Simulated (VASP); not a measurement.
Input of a VASP 6.6.1 run:

File INCAR:

```
SYSTEM = LiHF2
PREC = Accurate
ENCUT = 520
EDIFF = 1E-7
ISMEAR = 0
SIGMA = 0.05
LREAL = .False.
LASPH = .True.
NELM = 100
ALGO = Normal
ISIF = 2
LWAVE = .False.
LCHARG = .False.
GGA = PS
NBANDS = 17
```

KPOINTS

```
regular mesh
0
Gamma
  9 9 9
  0 0 0
```

The input POSCAR:

```
LiHF2
1.0
    1.4669835874      0.8469633691      4.3666887241
   -1.4669835874      0.8469633691      4.3666887241
    0.0000000000     -1.6939267382      4.3666887241
Li H F
1 1 2
Direct
    0.0000000000      0.0000000000      0.0000000000
    0.5000000000      0.5000000000      0.5000000000
    0.4465652272      0.4043889930      0.3889514198
    0.6199614672      0.5777852330      0.5623476598
```

Potentials or basis: VASP PAW PBE potentials, release 64 (Li_sv, H, F).

Launch:

```sh
$ cat potpaw_PBE.64/Li_sv/POTCAR potpaw_PBE.64/H/POTCAR potpaw_PBE.64/F/POTCAR > POTCAR
$ mpirun -np 1 vasp_std > vasp.out
```

What does it give for the largest force?

0.387 eV/Å.

Estimate the band gap on the k mesh.

8.24 eV, indirect (least direct gap 8.36 eV).

Forces on the atoms (eV/Å):
```
Li   0.146  0.146 -0.003
H    0.274  0.274  0.000
F   -0.231 -0.210 -0.065
F   -0.189 -0.210  0.068
```

Caveat: the cell differs from its parent crystal (all F atoms moved +0.087 Å, as atom 3 along Cartesian [1 1 0]); the PAW data sets were made with another functional, which shifts forces and pressure a little. A k mesh can miss the band edges.

Time and hardware: the PBEsol single point behind this (4 atoms in its input) needed 2.6 min on one MPI rank of Intel Xeon Platinum 8488C (Sapphire Rapids). The host was shared, so the time is rough.
